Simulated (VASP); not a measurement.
Runs of VASP 6.6.1 on K3SF. The structure is that of space group Pm-3m (No. 221), or close to it. The cells are those of the table. 

| level | cell | gap on the mesh (eV) | pressure (GPa) |
| --- | --- | --- | --- |
| r2SCAN | a = 5.932 Å, 5 atoms | 2.32 | 0.0 |
| r2SCAN | a = 5.991 Å, 5 atoms | 2.32 | -0.4 |
| PBE | a = 5.890 Å, 5 atoms | 1.89 | 0.4 |
| r2SCAN | a = 5.872 Å, 5 atoms | (a) | 0.4 |

Alike in all rows: task single point; potentials or basis VASP PAW PBE potentials, release 64 (F, S, K_sv); no spin polarisation; k mesh 4 × 4 × 4; cutoff (eV) 520; smearing gaussian 0.01 eV.

Q: Fill in the values left out.

A: (a) 2.31.

Caveats: the PAW data sets were made with another functional, which shifts forces and pressure a little (at least some runs).

A k mesh can miss the band edges.

Cost: 4 timed runs behind this (inputs of 5 atoms) needed 62 s to 6.2 min of wall time each, on one MPI rank of various AMD EPYC and Intel Xeon processors. The hosts were shared with other jobs.
